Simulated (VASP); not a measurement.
Runs of VASP 6.6.1 on Cr. The structure is cubic, space group Im-3m (No. 229). The conventional cell has a = 2.788 Å, b = 2.788 Å, c = 2.788 Å, α = 90.00°, β = 90.00°, γ = 90.00°. Within 3.2 Å of Cr (site symmetry m-3m) lie 14 Cr at 2.41 to 2.79 Å. 

```tsv
k mesh	cutoff (eV)	smearing	gap on the mesh (eV)	pressure (GPa)
16 × 16 × 16	500	gaussian 0.2 eV	none	0.0
16 × 16 × 16	520	fermi-dirac 0.03 eV	none	0.0
16 × 16 × 16	520	fermi-dirac 0.2 eV	none	0.8
16 × 16 × 16	520	methfessel-paxton 0.01 eV	none	(a)
26 × 26 × 26	520	fermi-dirac 0.1 eV	none	0.2
```

Alike in all rows: task single point; level LDA; potentials or basis VASP PAW LDA potentials, release 64 (Cr_pv); no spin polarisation; cell as given.

Problem. Estimate the missing entries.

Solution. (a) 0.1.

Caveats: the run has no spin polarisation.

A gap of «none» marks levels without a gap at the run's occupations.

Time and hardware: 5 timed runs behind this (LDA single point) needed 8 to 30 s of wall time each (median 8.3 s), on one MPI rank of Intel Xeon 8259CL or Intel Xeon Platinum 8488C (Sapphire Rapids). The hosts were shared with other jobs, which can slow a run.
